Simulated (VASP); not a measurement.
# AlIn3N4 (P1) in VASP: notebook

AlIn3N4 is run at these levels: PBEsol, PBEsol+D4; tasks: single point.

Program: VASP 6.6.1. These are calculated values, not measurements. Logs are shortened: lines on timing, memory, paths and dates and some standing lists are left out, and cuts for length are marked.

### Step 1. The cell of the first run

The typed cell holds 8 atoms: a = 3.537 Å, b = 3.537 Å, c = 10.729 Å, α = 90.00°, β = 90.00°, γ = 120.00°.

### Step 2. Single point, PBEsol

INCAR

```
SYSTEM = AlIn3N4
ALGO = Normal
EDIFF = 1E-6
ENCUT = 520
GGA = PS
GGA_COMPAT = .FALSE.
ISIF = 2
ISMEAR = -1
LASPH = .TRUE.
LCHARG = .FALSE.
LREAL = .FALSE.
LWAVE = .FALSE.
NBANDS = 41
NELM = 120
PREC = Accurate
SIGMA = 0.05
```

KPOINTS

```
k-points
0
G
  4 4 1
  0 0 0
```

POSCAR

```
AlIn3N4
1.0
    3.5369290000      0.0000000000      0.0000000000
   -1.7684650000      3.0630700000      0.0000000000
    0.0000000000      0.0000000000     10.7288780000
Al In N
1 3 4
Direct
    0.7097820000      0.3546760000      0.2034230000
    0.6626520000      0.3105330000      0.6976490000
    0.2928300000      0.6488920000      0.4330810000
    0.3141610000      0.7113820000      0.9467590000
    0.3373390000      0.7092130000      0.1560370000
    0.3748190000      0.7118290000      0.6376380000
    0.6358730000      0.3049320000      0.3660850000
    0.6660860000      0.3984890000      0.9029540000
```

Potentials or basis: VASP PAW PBE potentials, release 64 (Al, In_d, N).

Command:

```console
> cat potpaw_PBE.64/Al/POTCAR potpaw_PBE.64/In_d/POTCAR potpaw_PBE.64/N/POTCAR > POTCAR
> mpirun -np 1 vasp_std > vasp.out
```

OUTCAR:

```text
SYSTEM = AlIn3N4
   EDIFF = 1E-6
   ENCUT = 520
   GGA = PS
   ISIF = 2
   ISMEAR = -1
   LASPH = .TRUE.
   LREAL = .FALSE.
   NELM = 120
   PREC = Accurate

 ion  position               nearest neighbor table
   1  0.710  0.355  0.203-   7 1.76   5 1.99   5 2.05   5 2.28   3 3.04   3 3.29   3 3.30   4 3.32
                             4 3.40   4 3.59
   2  0.663  0.311  0.698-   6 1.94   6 2.22   8 2.22   6 2.28   4 3.25   4 3.35   3 3.43   3 3.49
                             4 3.52   3 3.57
   3  0.293  0.649  0.433-   7 2.13   7 2.14   6 2.21   7 2.22   1 3.04   1 3.29   1 3.30   2 3.43
                             2 3.49   2 3.57
   4  0.314  0.711  0.947-   8 2.04   8 2.09   8 2.16   5 2.25   2 3.25   1 3.32   2 3.35   1 3.40
                             2 3.52   1 3.59
   5  0.337  0.709  0.156-   1 1.99   1 2.05   4 2.25   1 2.28
   6  0.375  0.712  0.638-   2 1.94   3 2.21   2 2.22   2 2.28
   7  0.636  0.305  0.366-   1 1.76   3 2.13   3 2.14   3 2.22
   8  0.666  0.398  0.903-   4 2.04   4 2.09   4 2.16   2 2.22

  LATTYP: Found a hexagonal cell.
 ALAT       =     3.5369290000
 C/A-ratio  =     3.0333880041

  Lattice vectors:

 A1 = (   3.5369290000,   0.0000000000,   0.0000000000)
 A2 = (  -1.7684650000,   3.0630700000,   0.0000000000)
 A3 = (   0.0000000000,   0.0000000000,  10.7288780000)

Analysis of symmetry for initial positions (statically):
=====================================================================
 Subroutine PRICEL returns:
 Original cell was already a primitive cell.

 Routine SETGRP: Setting up the symmetry group for a
 hexagonal supercell.

 Subroutine GETGRP returns: Found  1 space group operations
 (whereof  1 operations were pure point group operations)
 out of a pool of 24 trial point group operations.

The static configuration has the point symmetry C_1 .

Analysis of symmetry for dynamics (positions and initial velocities):
=====================================================================
 Subroutine PRICEL returns:
 Original cell was already a primitive cell.

 Routine SETGRP: Setting up the symmetry group for a
 hexagonal supercell.

 Subroutine GETGRP returns: Found  1 space group operations
 (whereof  1 operations were pure point group operations)
 out of a pool of 24 trial point group operations.

The dynamic configuration has the point symmetry C_1 .

 Subroutine INISYM returns: Found  1 space group operations
 (whereof  1 operations are pure point group operations),
 and found     1 'primitive' translations

----------------------------------------------------------------------------------------

                                     Primitive cell

  volume of cell :     116.2352

  direct lattice vectors                    reciprocal lattice vectors
     3.536929000  0.000000000  0.000000000     0.282731149  0.163234971  0.000000000
    -1.768465000  3.063070000  0.000000000     0.000000000  0.326469849  0.000000000
     0.000000000  0.000000000 10.728878000     0.000000000  0.000000000  0.093206391

  length of vectors
     3.536929000  3.536928934 10.728878000     0.326469843  0.326469849  0.093206391

  position of ions in fractional coordinates (direct lattice)
     0.709782000  0.354676000  0.203423000
     0.662652000  0.310533000  0.697649000
     0.292830000  0.648892000  0.433081000
     0.314161000  0.711382000  0.946759000
     0.337339000  0.709213000  0.156037000
     0.374819000  0.711829000  0.637638000
     0.635873000  0.304932000  0.366085000
     0.666086000  0.398489000  0.902954000

  ion indices of the primitive-cell ions
   primitive index   ion index
                 1           1
                 2           2
                 3           3
                 4           4
                 5           5
                 6           6
                 7           7
                 8           8

----------------------------------------------------------------------------------------

 KPOINTS: k-points

Automatic generation of k-mesh.
 Grid dimensions read from file:
 generate k-points for:    4    4    1

 Generating k-lattice:

  Cartesian coordinates                     Fractional coordinates (reciprocal lattice)
     0.070682787  0.040808743  0.000000000     0.250000000  0.000000000  0.000000000
     0.000000000  0.081617462  0.000000000     0.000000000  0.250000000  0.000000000
     0.000000000  0.000000000  0.093206391     0.000000000  0.000000000  1.000000000

  Length of vectors
     0.081617461  0.081617462  0.093206391

  Shift w.r.t. Gamma in fractional coordinates (k-lattice)
     0.000000000  0.000000000  0.000000000

 Subroutine IBZKPT returns following result:
 ===========================================

 Found     10 irreducible k-points:

 Following reciprocal coordinates:
            Coordinates               Weight
  0.000000  0.000000  0.000000      1.000000
  0.250000 -0.000000  0.000000      2.000000
  0.000000  0.250000  0.000000      2.000000
 -0.250000  0.250000  0.000000      2.000000
  0.500000 -0.000000  0.000000      1.000000
  0.000000  0.500000  0.000000      1.000000
  0.500000  0.500000  0.000000      1.000000
  0.250000  0.250000  0.000000      2.000000
 -0.250000  0.500000  0.000000      2.000000
  0.500000  0.250000  0.000000      2.000000
   k-points           NKPTS =     10   k-points in BZ     NKDIM =     10   number of bands    NBANDS=     41
   number of dos      NEDOS =    301   number of ions     NIONS =      8
   total plane-waves  NPLWV =  62720
   dimension x,y,z NGX =    28 NGY =   28 NGZ =   80
   dimension x,y,z NGXF=    56 NGYF=   56 NGZF=  160
   ions per type =               1   3   4
   NGX,Y,Z   is equivalent  to a cutoff of  13.16, 13.16, 12.40 a.u.
   NGXF,Y,Z  is equivalent  to a cutoff of  26.32, 26.32, 24.79 a.u.
 SYSTEM =  AlIn3N4
   PREC   = accura    normal or accurate (medium, high low for compatibility)
   ISTART =      0    job   : 0-new  1-cont  2-samecut
   ICHARG =      2    charge: 1-file 2-atom 10-const
   ISPIN  =      1    spin polarized calculation?
   LNONCOLLINEAR =      F non collinear calculations
   LSORBIT =      F    spin-orbit coupling
   LASPH  =      T    aspherical Exc in radial PAW
   ENCUT  =  520.0 eV  38.22 Ry    6.18 a.u.   6.58  6.58 19.95*2*pi/ulx,y,z
   NELM   =    120;   NELMIN=  2; NELMDL= -5     # of ELM steps
   EDIFF  = 0.1E-05   stopping-criterion for ELM
   LREAL  =      F    real-space projection
   EDIFFG = 0.1E-04   stopping-criterion for IOM
   NSW    =      0    number of steps for IOM
   IBRION =     -1    ionic relax: 0-MD 1-quasi-New 2-CG
   NFREE  =      0    steps in history (QN), initial steepest desc. (CG)
   ISIF   =      2    stress and relaxation
   ISYM   =      2    0-nonsym 1-usesym 2-fastsym
   POTIM  = 0.5000    time-step for ionic-motion
   TEBEG  =    0.0;   TEEND  =   0.0 temperature during run
   PSTRESS=    0.0 pullay stress
   NELECT =      62.0000    total number of electrons
   NUPDOWN=      -1.0000    fix difference up-down
   EMIN   =  10.00;   EMAX   =-10.00  energy-range for DOS
   EFERMI =   0.00;   METHOD = LEGACY
   ISMEAR =    -1;   SIGMA  =   0.05  broadening in eV -4-tet -1-fermi 0-gaus
   EFERMI_NEDOS =   21; number of points for ismear=-14 and -15
   IALGO  =     38    algorithm
   IMIX   =      4    mixing-type and parameters
     AMIX     =   0.40;   BMIX     =  1.00
     AMIX_MAG =   1.60;   BMIX_MAG =  1.00
  volume/ion in A,a.u.               =      14.53        98.05
  Fermi-wavevector in a.u.,A,eV,Ry     =   1.327678  2.508948 23.983395  1.762730
  Thomas-Fermi vector in A             =   2.456973
   LORBIT       =      0    0 simple, 1 ext, 2 COOP (PROOUT), +10 PAW based schemes
   GGA     = PS    functional components
   LHFCALC =     F    Hartree Fock is set to
   AEXX    =    0.0000 exact exchange contribution
   IVDW    =     0    specifies the selected vdW correction
   LEPSILON=     F    determine dielectric tensor
   LRPA    =     F    only Hartree local field effects (RPA)
 non-spin polarized calculation
  energy-cutoff  :      520.00
  volume of cell :      116.24
 maximum number of plane-waves:      3159
 NGX is ok and might be reduce to    28
   NGX = 13   NGY = 13   NGZ = 39

 number of electron      61.9999997 magnetization

 Free energy of the ion-electron system (eV)
  ---------------------------------------------------
  ext. energy  EPLUGINS =         0.00000000
  ---------------------------------------------------
  free energy    TOTEN  =       -48.52441711 eV

  energy without entropy =      -48.52069741  energy(sigma->0) =      -48.52255726

 E-fermi :   6.3563     XC(G=0): -10.8800

 val. band max:        6.2261259394   @ k =   0.0000   0.0000   0.0000
 cond. band min:       6.4787183699   @ k =   0.0000   0.0000   0.0000
 fundamental gap:      0.2525924305
 Fermi energy:         6.3562600866

 k-point     1 :       0.0000    0.0000    0.0000
  band No.  band energies     occupation
      1      -8.9753      2.00000
      2      -8.8580      2.00000
      3      -8.5345      2.00000
      4      -7.4232      2.00000
      5      -7.3287      2.00000
      6      -7.2851      2.00000
[... 33 lines left out ...]
     40      14.7800      0.00000
     41      15.1748      0.00000

 k-point     2 :       0.2500   -0.0000    0.0000
  band No.  band energies     occupation
      1      -8.9523      2.00000
      2      -8.7730      2.00000
      3      -8.5144      2.00000
      4      -7.3317      2.00000
      5      -7.2771      2.00000
      6      -7.1981      2.00000
[... 33 lines left out ...]
     40      14.4666      0.00000
     41      14.6778      0.00000

 k-point     3 :       0.0000    0.2500    0.0000
  band No.  band energies     occupation
      1      -8.9192      2.00000
      2      -8.8075      2.00000
      3      -8.5123      2.00000
      4      -7.3059      2.00000
      5      -7.2172      2.00000
      6      -7.1716      2.00000
[... 259 lines left out ...]
      2      -8.7776      2.00000
      3      -8.5417      2.00000
      4      -7.2553      2.00000
      5      -7.1917      2.00000
      6      -7.1444      2.00000
[... 33 lines left out ...]
     40      13.6147      0.00000
     41      13.8371      0.00000

 k-point    10 :       0.5000    0.2500    0.0000
  band No.  band energies     occupation
      1      -8.9301      2.00000
      2      -8.7560      2.00000
      3      -8.5441      2.00000
      4      -7.3085      2.00000
      5      -7.1988      2.00000
      6      -7.1370      2.00000
[... 33 lines left out ...]
     40      13.5481      0.00000
     41      13.9284      0.00000

------------------------ aborting loop because EDIFF is reached ----------------------------------------

  FORCE on cell =-STRESS in cart. coord.  units (eV):
  Direction    XX          YY          ZZ          XY          YZ          ZX
  --------------------------------------------------------------------------------------
  -------------------------------------------------------------------------------------
  Total       -4.2051711     -0.2032633      3.4161895      0.1216613      2.0249908      0.6815627
  in kB      -57.9637772     -2.8017670     47.0885116      1.6769706     27.9123286      9.3946112
  external PRESSURE =      -4.5590109 kB  Pullay stress =       0.0000000 kB

 VOLUME and BASIS-vectors are now :
 -----------------------------------------------------------------------------
  energy-cutoff  :      520.00
  volume of cell :      116.24
      direct lattice vectors                 reciprocal lattice vectors
     3.536929000  0.000000000  0.000000000     0.282731149  0.163234971  0.000000000
    -1.768465000  3.063070000  0.000000000     0.000000000  0.326469849  0.000000000
     0.000000000  0.000000000 10.728878000     0.000000000  0.000000000  0.093206391

 POSITION                                       TOTAL-FORCE (eV/Angst)
 -----------------------------------------------------------------------------------
      1.88322      1.08640      2.18250        -0.671781     -0.059114     -2.735207
      1.79459      0.95118      7.48499        -0.049260      3.343781      0.742420
     -0.11182      1.98760      4.64647         0.637898     -0.014003     -0.072253
     -0.14689      2.17901     10.15766         0.633722      0.654803      1.967980
     -0.06107      2.17237      1.67410         0.371430     -0.196005     -0.036852
      0.06686      2.18038      6.84114        -0.252743     -3.274287     -1.026017
      1.70978      0.93403      3.92768        -0.320802      0.502565      2.652586
      1.65119      1.22060      9.68768        -0.348463     -0.957739     -1.492657
 -----------------------------------------------------------------------------------
    total drift:                                0.000185      0.000411     -0.000987

  FREE ENERGIE OF THE ION-ELECTRON SYSTEM (eV)
  ---------------------------------------------------
  free  energy   TOTEN  =       -48.5244171050 eV

  energy  without entropy=      -48.5206974098  energy(sigma->0) =      -48.52255726
```

It took 1.9 min on 1 thread of Intel Xeon 8259CL, shared host; peak memory 0.25 GiB.

What came out:

| Quantity | Value |
| --- | --- |
| Free energy | -48.5244 eV |
| Pressure | -0.5 GPa |
| Largest force | 3.441 eV/Å |
| Band gap on the k mesh | 0.25 eV |

Forces in eV/Å, atoms in the order of the input:
```
Al  -0.672 -0.059 -2.735
In  -0.049  3.344  0.742
In   0.638 -0.014 -0.072
In   0.634  0.655  1.968
N    0.371 -0.196 -0.037
N   -0.253 -3.274 -1.026
N   -0.321  0.503  2.653
N   -0.348 -0.958 -1.493
```

Caveat: the k points lie up to 0.59 Å⁻¹ apart; semilocal functionals underestimate gaps, and a narrow one can read as zero; the PAW data sets were made with another functional, which shifts forces and pressure a little; spin-orbit coupling is left out, which moves the levels of the heavy elements.

[end of part 1 of 2]
